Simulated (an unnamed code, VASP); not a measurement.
**Two plane-wave programs on MgF2**

The input INCAR:

```
PREC = Accurate
ENCUT = 520
EDIFF = 1E-6
ISMEAR = 0
SIGMA = 0.02
LREAL = F
LASPH = T
NELM = 60
ALGO = Normal
ISIF = 2
LWAVE = F
LCHARG = F
GGA = PE
NBANDS = 25
```

KPOINTS

```
regular mesh
0
Gamma
  6 6 8
```

File POSCAR:

```
MgF2
1.0
    4.6263834300      0.0000000000      0.0000000000
    0.0000000000      4.6263834300      0.0000000000
    0.0000000000      0.0000000000      2.9287404900
Mg F
2 4
Direct
    0.0000000000      0.0000000000      0.0174544910
    0.5000000000      0.5000000000      0.5174544910
    0.3491274577      0.3491274577     -0.0087272455
    0.1508725423      0.8491274577      0.4912727545
    0.6508725423      0.6508725423     -0.0087272455
    0.8491274577      0.1508725423      0.4912727545
```

Input for the unnamed code:

```yaml
crystal:
  lattice:
    - [4.62638343, 0.0, 0.0]
    - [0.0, 4.62638343, 0.0]
    - [0.0, 0.0, 2.92874049]
  atoms:
    - { symbol: Mg, position: [0.0, 0.0, 0.017454491] }
    - { symbol: Mg, position: [0.5, 0.5, 0.517454491] }
    - { symbol: F, position: [0.3491274577, 0.3491274577, -0.0087272455] }
    - { symbol: F, position: [0.1508725423, 0.8491274577, 0.4912727545] }
    - { symbol: F, position: [0.6508725423, 0.6508725423, -0.0087272455] }
    - { symbol: F, position: [0.8491274577, 0.1508725423, 0.4912727545] }
basis:
  ecutwfc: 420
kpoints:
  mp_grid: { grid: [6, 6, 8] }
hamiltonian:
  xc: pbe
scf:
  occupations: { method: gaussian, width: 0.02 }
output:
  forces: true
  stress: true
  eigenvalues: true
```

Alike in both runs: task single point; functional PBE; k mesh 6 × 6 × 8; occupations gaussian, width 0.02 eV; no spin polarisation.

```csv
,VASP,unnamed code
version,VASP 6.6.1,unnamed code
potentials or method,"VASP PAW PBE potentials, release 64 (Mg, F), cutoff 520 eV","scalar-relativistic, plane waves, PAW"
valence electrons in the cell,32,48
```

The unnamed code gave:

| Item | Value |
| --- | --- |
| gap on the k mesh at the Fermi level (eV) | 6.82 |
| least direct gap on the mesh (eV) | 6.82 |
| pressure (GPa) | 40.7 |
| traceless stress, the component that is largest in VASP (GPa) | 16.13 |
| rms of the force components (eV/Å) | 3.619 |

**Question.** Estimate VASP's values.

**Answer.** gap on the k mesh at the Fermi level (eV): 6.80; least direct gap on the mesh (eV): 6.80; pressure (GPa): 40.6; traceless stress, the component that is largest in VASP (GPa): 16.83; rms of the force components (eV/Å): 3.674.

Atom by atom the forces differ by 0.067 eV/Å (rms over components). Both programs put the cell under a high pressure, so it lies far from rest at this level. With one functional, cell and mesh, what is left measures potentials, basis and numerics. VASP's potentials hold 32 valence electrons a cell and the unnamed code's 48, so a difference there can come from the potentials and not from the codes.
